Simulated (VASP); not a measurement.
Crystal: CaSiAu.

```
Ca Si Au
1.0
     4.32759    0.00000    0.00000
    -2.16380    3.74781    0.00000
     0.00000    0.00000    3.94250
Ca Si Au
1 1 1
Direct
  0.33333 0.66667 0.00000
  0.00000 0.00000 0.50000
  0.66667 0.33333 0.50000
```

- Program: VASP 6.6.1
- Task: relaxation of cell and atoms
- Functional: PBEsol
- Potentials or basis: VASP PAW PBE potentials, release 64 (Ca_sv, Si, Au)
- Cutoff: 500 eV
- k mesh: 7 × 7 × 7
- Occupations: fermi-dirac, width 0.1 eV
- Spin: no spin polarisation

At the start: pressure -1.9 GPa; volume 21.31 Å³/atom.

Task: Where does the relaxation end?

Result: Over 6 steps the energy falls by 4.1 meV/atom and the volume is 20.59 Å³/atom (-3.4 %); space group P-6m2 (No. 187, to 0.1 Å) before and after.

Step by step:
```
step  energy change (eV)  largest force (eV/Å)  pressure (GPa)  volume (Å³)
   1              0.0000                0.0000           -1.87        63.94
   2             -0.0062                0.0000            1.08        61.67
   3             -0.0089                0.0000           -0.01        62.45
   4             -0.0102                0.0000           -0.01        62.32
   5             -0.0123                0.0000            0.01        61.93
   6             -0.0124                0.0000            0.02        61.78
```

Final structure:
```
Ca Si Au
1.0
     4.31867    0.00000    0.00000
    -2.15934    3.74008    0.00000
     0.00000    0.00000    3.82509
Ca Si Au
1 1 1
Direct
  0.33333 0.66667 0.00000
  0.00000 0.00000 0.50000
  0.66667 0.33333 0.50000
```

Caveat: the PAW data sets were made with another functional, which shifts forces and pressure a little.

Time and hardware: the PBEsol cell relaxation behind this (3 atoms in its input) took 3.8 min of wall time on one MPI rank of Intel Xeon 8259CL. Command: `mpirun -np 1 vasp_std > vasp.out`. The host was shared with other jobs.
